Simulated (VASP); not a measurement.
A run of VASP 6.6.1 is set up as follows.

INCAR

```
SYSTEM = Co12Si24B
ALGO     = Normal         ! electronic algorithm
EDIFF    = 1E-6           ! SCF threshold, eV
ENCUT    = 520            ! plane-wave cutoff, eV
GGA      = PE             ! functional
GGA_COMPAT= .FALSE.      
ISIF     = 2              ! what is computed and relaxed
ISMEAR   = 1              ! smearing method
LASPH    = .TRUE.         ! aspherical terms in the spheres
LCHARG   = .FALSE.        ! write CHGCAR
LREAL    = Auto         
LWAVE    = .FALSE.        ! write WAVECAR
NBANDS   = 128            ! bands
NELM     = 120            ! most SCF steps
PREC     = Accurate       ! precision mode
SIGMA    = 0.1            ! smearing width, eV
```

Contents of KPOINTS:

```
k-points
0
G
  1 1 1
  0 0 0
```

File POSCAR:

```
Co12Si24B
1.0
    0.0000000000      5.3602887400      5.3602887400
    5.3602887400      0.0000000000      5.3602887400
    8.0404331200      8.0404331200      0.0000000000
Co Si B
12 24 1
Direct
    0.0132649571      0.0153598069     -0.0072782149
   -0.0041084541     -0.0038116417      0.3347649884
   -0.0086593283     -0.0089356194      0.6570496167
    0.0055246091      0.5077171458      0.0030186807
    0.0032917070      0.5028677802      0.3323537999
    0.0062075014      0.4900793833      0.6725612811
    0.5066729857      0.0065517926      0.0031164366
    0.5025496071      0.0038298310      0.3321944179
    0.4897479646      0.0063260585      0.6724977895
    0.5051764245      0.5074994337      0.0031992680
    0.5008901815      0.5011091996      0.3377881464
    0.5071160588      0.5069323001      0.6673374954
    0.3749318549      0.3756792027      0.2528156095
    0.1340760796      0.1348418966      0.0846064497
    0.3803252211      0.3806395698      0.5878961903
    0.1274372582      0.1277079525      0.4128765765
    0.3786190630      0.3796565071      0.9153607014
    0.0991559458      0.0994070517      0.7357518447
    0.3696818578      0.8746984962      0.2539748132
    0.1341764474      0.6395296347      0.0808883664
    0.3716242905      0.8708554196      0.5812316862
    0.1291725192      0.6227300733      0.4221732772
    0.3825322850      0.8799569816      0.9195374664
    0.1359159059      0.6246498393      0.7514294827
    0.8742561693      0.3701859352      0.2539843898
    0.6382141272      0.1355973596      0.0808401725
    0.8706368680      0.3718669081      0.5812979140
    0.6223772005      0.1294405085      0.4221304312
    0.8774670038      0.3845601608      0.9196061194
    0.6250212745      0.1355685366      0.7513679188
    0.8753055530      0.8759223109      0.2471976908
    0.6328478119      0.6334901280      0.0888781723
    0.8622903027      0.8629878397      0.5837688008
    0.6306340319      0.6310605014      0.4166107037
    0.8732315043      0.8743922627      0.9144079542
    0.6293607795      0.6294848400      0.7532415741
    0.2002781104      0.2010196749      0.7959600440
```

Potentials or basis: VASP PAW PBE potentials, release 64 (Co, Si, B).

The run is started by

```sh
$ cat potpaw_PBE.64/Co/POTCAR potpaw_PBE.64/Si/POTCAR potpaw_PBE.64/B/POTCAR > POTCAR
$ mpirun -np 1 vasp_gam > vasp.out
```

Task: Predict the band gap on the k mesh.

Result: Zero (an odd number of electrons rules out a gap without spin polarisation).

Task: Predict the pressure.

Result: 1.0 GPa.

Forces on the atoms (eV/Å):
```
Co   0.008  0.012 -0.024
Co  -0.001  0.000  0.006
Co  -0.026 -0.025 -0.023
Co   0.006  0.006 -0.004
Co   0.000 -0.001  0.004
Co   0.005 -0.012  0.003
Co   0.006  0.004 -0.004
Co   0.000 -0.001  0.000
Co  -0.008  0.005  0.007
Co  -0.001  0.005  0.000
Co   0.000 -0.004 -0.001
Co   0.002 -0.004  0.007
Si  -0.004 -0.001 -0.001
Si   0.003 -0.001  0.010
Si   0.007  0.012 -0.008
Si   0.002  0.001 -0.004
Si  -0.009 -0.008 -0.005
Si  -0.004 -0.002  0.001
Si   0.002 -0.001 -0.003
Si   0.004 -0.005  0.008
Si   0.007  0.003 -0.001
Si   0.004 -0.002  0.003
Si  -0.007 -0.016  0.004
Si   0.001  0.005 -0.002
Si  -0.003  0.003 -0.003
Si   0.000  0.003  0.008
Si   0.000  0.006 -0.003
Si   0.000  0.005  0.002
Si  -0.023  0.004  0.007
Si   0.008 -0.007 -0.004
Si  -0.002 -0.001 -0.003
Si   0.003 -0.001  0.005
Si   0.005  0.005  0.003
Si   0.000  0.001 -0.001
Si  -0.007  0.000  0.005
Si   0.004 -0.002  0.004
B    0.017  0.013  0.011
```

Caveat: the k points lie up to 1.02 Å⁻¹ apart, too coarse for converged energies and pressures of a metal; the run has no spin polarisation. Spin polarisation is off, so any magnetic state and its effect on volume and gap are missing.

Time and hardware: the PBE single point behind this (37 atoms in its input) needed 7.2 min on one MPI rank of Intel Xeon 8259CL. The host was shared with other jobs.
